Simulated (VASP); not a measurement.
A run of VASP 6.6.1 is set up as follows.

Contents of INCAR:

```
PREC = Accurate
ENCUT = 500
EDIFF = 1E-6
ISMEAR = -1
SIGMA = 0.05
LREAL = False
LASPH = True
NELM = 120
ALGO = Normal
ISIF = 2
LWAVE = False
LCHARG = False
GGA = PE
NBANDS = 26
GGA_COMPAT = False
```

KPOINTS

```
Automatic mesh
0
Gamma
  7 7 4
```

The input POSCAR:

```
AgI
1.0
    4.6203982369      0.0000000000      0.0000000000
   -2.3101991184      4.0013822488      0.0000000000
    0.0000000000      0.0000000000      7.5698027759
I Ag
2 2
Direct
    0.3333333333      0.6666666667      0.5000000000
    0.6666666667      0.3333333333      0.0000000000
    0.3333333333      0.6666666667      0.1300000000
    0.6666666667      0.3333333333      0.6300000000
```

Potentials or basis: VASP PAW PBE potentials, release 64 (I, Ag).

Command:

```sh
$ cat potpaw_PBE.64/I/POTCAR potpaw_PBE.64/Ag/POTCAR > POTCAR
$ mpirun -np 1 vasp_std > vasp.out
```

(1) Estimate the pressure.

(2) Estimate the largest force.

## Answers

(1) 1.1 GPa.

(2) 0.075 eV/Å.

The PBE single point behind this (4 atoms in its input) took 98 s (wall time) on one MPI rank of Intel Xeon 8259CL. The host was shared with other jobs, which can slow a run.
